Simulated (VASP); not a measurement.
Crystal: BaZn.

```
Ba Zn
1.0
     4.07851    0.00000    0.00000
     0.00000    4.07851    0.00000
     0.00000    0.00000    4.07851
Ba Zn
1 1
Cartesian
  0.0000 0.0000 0.0000
  2.0393 2.0393 2.0393
```

```yaml
Program: VASP 6.6.1
Task: relaxation of cell and atoms
Functional: PBEsol
Potentials_or_basis: VASP PAW PBE potentials, release 64 (Ba_sv, Zn)
Cutoff: 500 eV
k_mesh: 8 × 8 × 8
Occupations: gaussian, width 0.1 eV
Spin: no spin polarisation
```

At the start: pressure -1.1 GPa; volume 33.92 Å³/atom.

Problem. Where does the relaxation end?

Solution. Over 3 steps the energy falls by 6.5 meV/atom and the volume is 32.17 Å³/atom (-5.2 %); space group Pm-3m (No. 221, to 0.1 Å) before and after.

The path:
```tsv
step	energy change (eV)	largest force (eV/Å)	pressure (GPa)	volume (Å³)
1	0.0000	0.0000	-1.12	67.84
2	-0.0113	0.0000	-0.43	65.53
3	-0.0130	0.0000	-0.02	64.35
```

Final structure:
```xyz
2
Lattice="4.0072 0.0000 0.0000 0.0000 4.0072 0.0000 0.0000 0.0000 4.0072" Properties=species:S:1:pos:R:3 pbc="T T T"
Ba    0.0000    0.0000    0.0000
Zn    2.0036    2.0036    2.0036
```

Caveat: the PAW data sets were made with another functional, which shifts forces and pressure a little.

Time and hardware: the PBEsol cell relaxation behind this (2 atoms in its input) needed 65 s (wall time) on one MPI rank of Intel Xeon (Emerald Rapids). The command was `mpirun -np 1 vasp_std > vasp.out`. The host was shared with other jobs.
